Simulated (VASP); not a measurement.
A run of VASP 6.6.1 is set up as follows.

Contents of INCAR:

```
SYSTEM = HBr
  PREC = Accurate
  ENCUT = 400
  EDIFF = 1E-6
  ISMEAR = 0
  SIGMA = 0.005
  LREAL = .FALSE.
  LASPH = .TRUE.
  NELM = 120
  ALGO = Normal
  ISIF = 2
  LWAVE = .FALSE.
  LCHARG = .TRUE.
  GGA = RE
  IVDW = 12
  LELF = .TRUE.
  LVHAR = .TRUE.
  NBANDS = 11
  GGA_COMPAT = .FALSE.
  NELMDL = -8
```

KPOINTS

```
Automatic mesh
0
G
  1 1 1
  0 0 0
```

Contents of POSCAR:

```
HBr
1.0
   11.7015812861      0.0000000000      0.0000000000
    0.0000000000     12.2015812861      0.0000000000
    0.0000000000      0.0000000000     12.7015812861
Br H
1 1
Direct
    0.5332239300      0.5206789100      0.4517164100
    0.4770437700      0.4930923800      0.5482870400
```

Potentials or basis: VASP PAW PBE potentials, release 64 (Br, H).

Command:

```bash
$ cat potpaw_PBE.64/Br/POTCAR potpaw_PBE.64/H/POTCAR > POTCAR
$ mpirun -np 1 vasp_gam > vasp.out
```

Question: Estimate the dispersion energy per atom.

Answer: -0.014 eV.

Question: What does it give for the gap between the frontier levels?

Answer: 5.88 eV.

Question: What does it give for the largest force?

Answer: 0.033 eV/Å.

Forces on the atoms (eV/Å):
```
Br   0.016  0.008 -0.028
H   -0.016 -0.008  0.028
```

Caveat: the PAW data sets were made with another functional, which shifts forces and pressure a little.

Timing: the revPBE+D3(BJ) single point behind this (2 atoms in its input) took 3.1 min on one MPI rank of Intel Xeon 8259CL. The host was shared with other jobs.
